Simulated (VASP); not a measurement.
Si (a cell with a defect), 17 atoms in the cell. The cell holds a defect, 17 atoms: a = 7.679 Å, b = 7.679 Å, c = 7.679 Å, α = 60.00°, β = 60.00°, γ = 60.00°. 

```yaml
Program: VASP 6.6.1
Task: single point
Functional: LDA
Potentials_or_basis: VASP PAW LDA potentials, release 64 (Si)
Cutoff: 400 eV
k_mesh: 2 × 2 × 2
Occupations: gaussian, width 0.05 eV
Spin: no spin polarisation
Dipole_correction: no
Charge: 12
Further_INCAR_settings: ALGO = Normal; EDIFF = 1e-06; NBANDS = 48; NELECT = 56.0
```

Potentials or basis: VASP PAW LDA potentials, release 64 (Si).

Run with:

```console
$ cat potpaw_LDA.64/Si/POTCAR > POTCAR
$ mpirun -np 1 vasp_std > vasp.out
```

Hardware: 1 thread of Intel Xeon 8481C (shared host).

Q: Estimate the wall time of this run.

A: Wall time 99 s on 1 thread of Intel Xeon 8481C (shared host), peak memory 0.27 GiB. Counts: scf iterations 13, k points 8.
